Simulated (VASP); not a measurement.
C:

```
CELL_PARAMETERS angstrom
2.31264 0.00000 0.00000
0.00000 3.97221 0.00000
0.00000 0.00000 4.18720
ATOMIC_POSITIONS crystal
C 0.14397 0.56296 0.15908
C 0.14397 0.93704 0.65908
C 0.64397 0.06296 0.84092
C 0.35603 0.93704 0.15908
C 0.85603 0.06296 0.34092
C 0.85603 0.43704 0.84092
C 0.64397 0.43704 0.34092
C 0.35603 0.56296 0.65908
```

The cell was generated, and may not be a known phase.

- Program: VASP 6.6.1
- Task: relaxation of cell and atoms
- Functional: PBE
- Potentials or basis: VASP PAW PBE potentials, release 64 (C_h)
- Cutoff: 1300 eV
- k mesh: 8 × 4 × 4
- Occupations: gaussian, width 0.1 eV
- Spin: no spin polarisation

At the start: pressure 91.6 GPa; volume 4.81 Å³/atom.

Where does the relaxation end?

Over 37 steps the energy falls by 1487.0 meV/atom and the volume is 8.19 Å³/atom (+70.4 %); space group Pccn (No. 56, to 0.1 Å) before, Fmmm (No. 69, to 0.1 Å).

The path:
| step | energy change (eV) | largest force (eV/Å) | pressure (GPa) | volume (Å³) |
| --- | --- | --- | --- | --- |
| 1 | 0.0000 | 1.3329 | 91.58 | 38.46 |
| 2 | 0.5159 | 1.3325 | -56.33 | 55.82 |
| 3 | -1.9604 | 0.8583 | -3.75 | 45.66 |
| 4 | -1.9652 | 0.8466 | -0.77 | 45.32 |
| 5 | -2.0764 | 0.4923 | 1.56 | 45.93 |
| 6 | -2.0932 | 0.2418 | 0.44 | 45.77 |
| 7 | -2.1129 | 0.2232 | -0.61 | 45.92 |
| 8 | -2.1135 | 0.2561 | -0.78 | 45.95 |
| 9 | -2.1297 | 0.1492 | -0.22 | 45.91 |
| 10 | -2.1358 | 0.1347 | 0.76 | 45.87 |
| 11 | -2.1420 | 0.0384 | 1.42 | 46.01 |
| 12 | -2.1428 | 0.0756 | 1.68 | 46.05 |
| 13 | -2.1447 | 0.1578 | 2.21 | 46.14 |
| 14 | -2.1476 | 0.1781 | 2.11 | 46.22 |
| 15 | -2.1647 | 0.3143 | 1.90 | 46.44 |
| 16 | -2.2431 | 0.7655 | 1.61 | 46.87 |
| 17 | -2.5234 | 1.2825 | 1.55 | 47.75 |
| 18 | -3.7398 | 2.9418 | 2.73 | 49.51 |
| 19 | -7.6892 | 2.9484 | 1.98 | 53.05 |
| 20 | -8.3174 | 4.2286 | -8.02 | 60.21 |
| 21 | -9.7631 | 2.1489 | -2.62 | 56.92 |
| 22 | -9.7539 | 2.2476 | -2.94 | 57.14 |
| 23 | -10.3916 | 1.5001 | -0.95 | 57.00 |
| 24 | -11.0560 | 1.4451 | 9.80 | 56.63 |
| 25 | -11.2585 | 0.7841 | 10.64 | 57.18 |
| 26 | -11.4849 | 0.9735 | 13.54 | 58.57 |
| 27 | -11.6718 | 0.5399 | 7.65 | 60.48 |
| 28 | -11.8042 | 0.5029 | -1.29 | 63.90 |
| 29 | -11.8716 | 0.2920 | -0.50 | 64.61 |
| 30 | -11.8783 | 0.3893 | -0.05 | 64.93 |
| 31 | -11.8897 | 0.1499 | 0.94 | 65.20 |
| 32 | -11.8898 | 0.1187 | 0.84 | 65.17 |
| 33 | -11.8941 | 0.0828 | 0.33 | 65.36 |
| 34 | -11.8949 | 0.0671 | -0.02 | 65.48 |
| 35 | -11.8955 | 0.0635 | 0.11 | 65.52 |
| 36 | -11.8955 | 0.0648 | 0.11 | 65.52 |
| 37 | -11.8959 | 0.0067 | 0.18 | 65.56 |

Final structure:
```
CELL_PARAMETERS angstrom
2.46559 0.00000 0.00000
0.00000 6.23480 0.00000
0.00000 0.00000 4.26469
ATOMIC_POSITIONS crystal
C 0.00001 0.50003 0.16675
C 0.00001 0.99997 0.66675
C 0.50001 0.00003 0.83325
C 0.49999 0.99997 0.16675
C 0.99999 0.00003 0.33325
C 0.99999 0.49997 0.83325
C 0.50001 0.49997 0.33325
C 0.49999 0.50003 0.66675
```

Caveat: the k points lie up to 0.37 Å⁻¹ apart in the final cell; the volume moved by over 15 % at a fixed basis, so the end points are rough; this functional lacks dispersion, which binds layers or chains, so the pressure and a relaxed spacing across them are unreliable.

The PBE cell relaxation behind this (8 atoms in its input) took 28 min of wall time on one MPI rank of AMD EPYC 9R14 (Zen 4). Command: `mpirun -np 1 vasp_std > vasp.out`. The host was shared with other jobs.
